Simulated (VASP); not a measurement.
YN: single point with PBE

Crystal: YN.

```
Y N
1.0
     5.76804    0.00000    0.00000
    -2.88402    4.99527    0.00000
     0.00000    0.00000    3.35524
Y N
3 3
Cartesian
  0.0000 0.0000 0.0000
  0.0000 3.3302 1.6776
  2.8840 1.6651 1.6776
  2.8840 0.0000 0.0000
  1.4420 2.4976 0.0000
  -1.4420 2.4976 0.0000
```

The cell was generated, and may not be a known phase.

```json
{
  "Program": "VASP 6.6.1",
  "Task": "single point",
  "Functional": "PBE",
  "Potentials or basis": "VASP PAW PBE potentials, release 64 (Y_sv, N)",
  "Cutoff": "520 eV",
  "k mesh": "6 × 6 × 12",
  "Occupations": "gaussian, width 0.1 eV",
  "Spin": "no spin polarisation",
  "Dipole correction": "no",
  "Further INCAR settings": "ALGO = Normal; EDIFF = 1e-06; NBANDS = 33"
}
```

```json
{"Pressure": "-0.2 GPa", "Band gap on the k mesh": "zero (bands 24 and 25 overlap by 0.52 eV)"}
```

Levels at points of the mesh, in eV from the Fermi level:
```tsv
k point	band 22	band 23	band 24	band 25	band 26	band 27
(0.00, 0.00, 0.00)	-0.12	0.18	0.43	0.43	1.88	2.50
(0.50, 0.00, 0.00)	-1.35	-0.87	-0.86	0.47	2.03	2.51
(0.00, 0.00, 0.50)	-0.26	-0.26	0.15	0.15	0.52	3.12
(0.50, 0.00, 0.50)	-1.23	-0.92	-0.08	0.06	1.09	1.46
```

Run time: 5.3 min on 1 thread of AMD EPYC 7R43 64-Core Processor (Zen 3) (shared host), peak memory 0.29 GiB.
